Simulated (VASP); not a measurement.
Wanted: the native input for a VASP 6.6.1 run.

* Task: relaxation of cell and atoms
* Functional: PBE
* Potentials or basis: VASP PAW PBE potentials, release 64 (Mg, Ge_d, N)
* Cutoff: 600 eV
* k mesh: 6 × 6 × 6
* Occupations: gaussian, width 0.1 eV
* Spin: no spin polarisation
* Dipole correction: no
* Further INCAR settings: ALGO = Normal; EDIFF = 1e-07; IBRION = 2; EDIFFG = -0.001; NSW = 80; ISIF = 3

The structure of Mg2GeN3 lies in POSCAR:

```
Mg2GeN3
1.0
    5.1108641528     -2.9572637565      0.0000000000
    5.1108641528      2.9572637565      0.0000000000
    0.0000000000      0.0000000000      4.9732955675
Mg Ge N
4 2 6
Direct
    0.5015596578      0.1680365279      0.0209275860
    0.4984403422      0.8319634721      0.5209275860
    0.1680365279      0.5015596578      0.5209275860
    0.8319634721      0.4984403422      0.0209275860
    0.1630737998      0.8369262002      0.0037964685
    0.8369262002      0.1630737998      0.5037964685
    0.4721510048      0.8340850590      0.0847922753
    0.1659149410      0.5278489952      0.0847922753
    0.1385957885      0.8614042115      0.6237638091
    0.8340850590      0.4721510048      0.5847922753
    0.5278489952      0.1659149410      0.5847922753
    0.8614042115      0.1385957885      0.1237638091
```

These files were run (other wordings do the same):

INCAR

```
  PREC = Accurate
  ENCUT = 600
  EDIFF = 1E-7
  ISMEAR = 0
  SIGMA = 0.1
  LREAL = False
  LASPH = True
  NELM = 100
  ALGO = Normal
  ISIF = 3
  LWAVE = False
  LCHARG = False
  GGA = PE
  IBRION = 2
  NSW = 80
  EDIFFG = -0.001
```

KPOINTS

```
regular mesh
0
Gamma
  6 6 6
```

Potentials or basis: VASP PAW PBE potentials, release 64 (Mg, Ge_d, N).

The run is started by

```sh
$ cat potpaw_PBE.64/Mg/POTCAR potpaw_PBE.64/Ge_d/POTCAR potpaw_PBE.64/N/POTCAR > POTCAR
$ mpirun -np 1 vasp_std > vasp.out
```

It gave:

```
Relaxed volume                        : 12.48 Å³/atom
Relaxed cell                          : a = 5.901 Å, b = 5.901 Å, c = 4.960 Å, α = 90.00°, β = 90.00°, γ = 60.11°
Space group after relaxing (to 0.1 Å) : Cmc2_1 (No. 36)
Energy gained by relaxing             : 0.1 meV/atom
Ionic steps                           : 15
Pressure after relaxing               : 0.0 GPa
Band gap on the k mesh                : zero (bands 33 and 34 overlap by 0.56 eV)
```

It took 77 min on 1 thread of Intel Xeon 8259CL (shared host), peak memory 0.54 GiB.
